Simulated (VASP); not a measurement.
Input of a VASP 6.6.1 run:

The input INCAR:

```
PREC = Accurate
ENCUT = 400
EDIFF = 1E-6
ISMEAR = 1
SIGMA = 0.1
LREAL = False
LASPH = True
NELM = 120
ALGO = Normal
ISIF = 2
LWAVE = False
LCHARG = True
LDIPOL = True
IDIPOL = 3
DIPOL = 0.5 0.5 0.500
GGA = PS
LELF = True
LVHAR = True
LVACPOTAV = True
NBANDS = 132
GGA_COMPAT = False
NELMDL = -8
```

File KPOINTS:

```
Automatic mesh
0
Gamma
  6 6 1
```

POSCAR

```
Ti19Al
1.0
    5.7961439614      0.0000000000      0.0000000000
   -2.8980719807      5.0196079146      0.0000000000
    0.0000000000      0.0000000000     21.1938835634
Ti Al
19 1
Direct
    0.1689221468      0.3310778532      0.2884906110
    0.1689221468      0.8378442936      0.2884906110
    0.6621557064      0.3310778532      0.2884906110
    0.6666666667      0.8333333333      0.2877333048
    0.3333333333      0.1666666667      0.3917970570
    0.3311747748      0.6655873874      0.3889541700
    0.8344126126      0.1688252252      0.3889541700
    0.8344126126      0.6655873874      0.3889541700
    0.1662506140      0.3337493860      0.4996664367
    0.1662506140      0.8325012281      0.4996664367
    0.6674987719      0.3337493860      0.4996664367
    0.6666666667      0.8333333333      0.4977559505
    0.3400043711      0.6700021855      0.6125213781
    0.8299978145      0.1599956289      0.6125213781
    0.8299978145      0.6700021855      0.6125213781
    0.1764000232      0.3235999768      0.7101121155
    0.1764000232      0.8528000465      0.7101121155
    0.6471999535      0.3235999768      0.7101121155
    0.6666666667      0.8333333333      0.7181442999
    0.3333333333      0.1666666667      0.6053352536
```

Potentials or basis: VASP PAW PBE potentials, release 64 (Ti_sv, Al).

Launch:

```bash
$ cat potpaw_PBE.64/Ti_sv/POTCAR potpaw_PBE.64/Al/POTCAR > POTCAR
$ mpirun -np 1 vasp_std > vasp.out
```

Problem. Estimate the band gap on the k mesh.

Solution. Zero (an odd number of electrons rules out a gap without spin polarisation).

Problem. Estimate the largest force.

Solution. 0.062 eV/Å.

Forces on the atoms (eV/Å):
```
Ti   0.008 -0.005  0.012
Ti   0.000  0.009  0.012
Ti  -0.008 -0.005  0.012
Ti   0.000  0.000  0.001
Ti   0.000  0.000  0.011
Ti  -0.008 -0.005  0.003
Ti   0.000  0.009  0.003
Ti   0.008 -0.005  0.003
Ti   0.002 -0.001 -0.023
Ti   0.000  0.003 -0.023
Ti  -0.002 -0.001 -0.023
Ti   0.000  0.000  0.062
Ti  -0.010 -0.006 -0.006
Ti   0.000  0.011 -0.006
Ti   0.010 -0.006 -0.006
Ti  -0.005  0.003 -0.015
Ti   0.000 -0.006 -0.015
Ti   0.005  0.003 -0.015
Ti   0.000  0.000  0.005
Al   0.000  0.000  0.007
```

Caveat: the PAW data sets were made with another functional, which shifts forces and pressure a little.

Run time: the PBEsol single point behind this (20 atoms in its input) took 45 min of wall time on one MPI rank of virtual AMD Turin. The host was shared with other jobs, which can slow a run.
